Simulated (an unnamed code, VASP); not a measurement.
# SrTiO3 in VASP and in the unnamed code

INCAR

```
SYSTEM = SrTiO3
  ALGO = Normal
  EDIFF = 1E-6
  ENCUT = 520
  GGA = PE
  ISIF = 2
  ISMEAR = 0
  LASPH = .TRUE.
  LCHARG = .FALSE.
  LREAL = .FALSE.
  LWAVE = .FALSE.
  NBANDS = 51
  NELM = 60
  PREC = Accurate
  SIGMA = 0.05
```

The input KPOINTS:

```
k-points
0
G
  8 8 8
  0 0 0
```

The input POSCAR:

```
SrTiO3
1.0
   -2.6430916942      2.8009607905      3.9467274087
    2.8009607905     -2.6430916942      3.9467274087
    2.7541948061      2.7541948061     -3.8356242968
Sr Ti O
2 2 6
Direct
    0.7500000000      0.2500000000      0.5000000000
    0.2500000000      0.7500000000      0.5000000000
    0.0000000000      0.0000000000      0.0000000000
    0.5000000000      0.5000000000      0.0000000000
    0.2500000000      0.2500000000      0.0000000000
    0.7500000000      0.7500000000      0.0000000000
    0.7280787197      0.2280787197      0.9561574394
    0.2280787197      0.2719212803      0.5000000000
    0.2719212803      0.7719212803      0.0438425606
    0.7719212803      0.7280787197      0.5000000000
```

Input for the unnamed code:

```yaml
crystal:
  lattice:
    - [-2.6430916942, 2.8009607905, 3.9467274087]
    - [2.8009607905, -2.6430916942, 3.9467274087]
    - [2.7541948061, 2.7541948061, -3.8356242968]
  atoms:
    - { symbol: Sr, position: [0.75, 0.25, 0.5] }
    - { symbol: Sr, position: [0.25, 0.75, 0.5] }
    - { symbol: Ti, position: [0.0, 0.0, 0.0] }
    - { symbol: Ti, position: [0.5, 0.5, 0.0] }
    - { symbol: O, position: [0.25, 0.25, 0.0] }
    - { symbol: O, position: [0.75, 0.75, 0.0] }
    - { symbol: O, position: [0.7280787197, 0.2280787197, 0.9561574394] }
    - { symbol: O, position: [0.2280787197, 0.2719212803, 0.5] }
    - { symbol: O, position: [0.2719212803, 0.7719212803, 0.0438425606] }
    - { symbol: O, position: [0.7719212803, 0.7280787197, 0.5] }
basis:
  ecutwfc: 520.0
kpoints:
  mp_grid: { grid: [8, 8, 8] }
hamiltonian:
  xc: pbe
  pseudopotentials: { kind: paw, paw: { folder: soft_1 } }
scf:
  occupations: { method: gaussian, width: 0.05 }
output:
  forces: true
  stress: true
  eigenvalues: true
```

Change from the starting cell: equal engineering shear yz, xz and xy +0.0400, equal normal strain along x, y and z +0.0000.

Alike in both runs: task single point; functional PBE; k mesh 8 × 8 × 8; occupations gaussian, width 0.05 eV; no spin polarisation.

|  | VASP | unnamed code |
| --- | --- | --- |
| version | VASP 6.6.1 | unnamed code |
| potentials or method | VASP PAW PBE potentials, release 64 (Sr_sv, Ti_sv, O) | scalar-relativistic, plane waves, PAW |
| plane-wave cutoff (eV) | 520 | 520 |
| valence electrons in the cell | 80 | 80 |

```csv
,VASP,unnamed code,unnamed code less VASP
gap on the k mesh at the Fermi level (eV),1.78,1.82,+0.033
least direct gap on the mesh (eV),1.79,1.82,+0.033
pressure (GPa),1.2,0.6,-0.62
"traceless stress, the component that is largest in VASP (GPa)",-4.48,-4.46,+0.015
rms of the force components (eV/Å),0.027,0.025,-0.0017
```

Atom by atom the forces differ by 0.002 eV/Å (rms over components).

Cost of the runs:

|  | VASP | unnamed code |
| --- | --- | --- |
| wall time | not given | 13 s |
| run on | 1 core | 4 threads |
| processor | virtual AMD Turin | Intel Xeon Platinum 8488C (Sapphire Rapids) |
| launch command | `mpirun -np 1 vasp_std > vasp.out` | `dft run input.yaml --threads 4 --pin off --max-ram 8192MiB --backend cpu --events-out ev --progress --plain --runs-dir out` |

Each time is that of a single run on a shared host, so it is rough. A time includes anything else that the run computed. The unnamed code was a development build. These times show the scale of the cost.
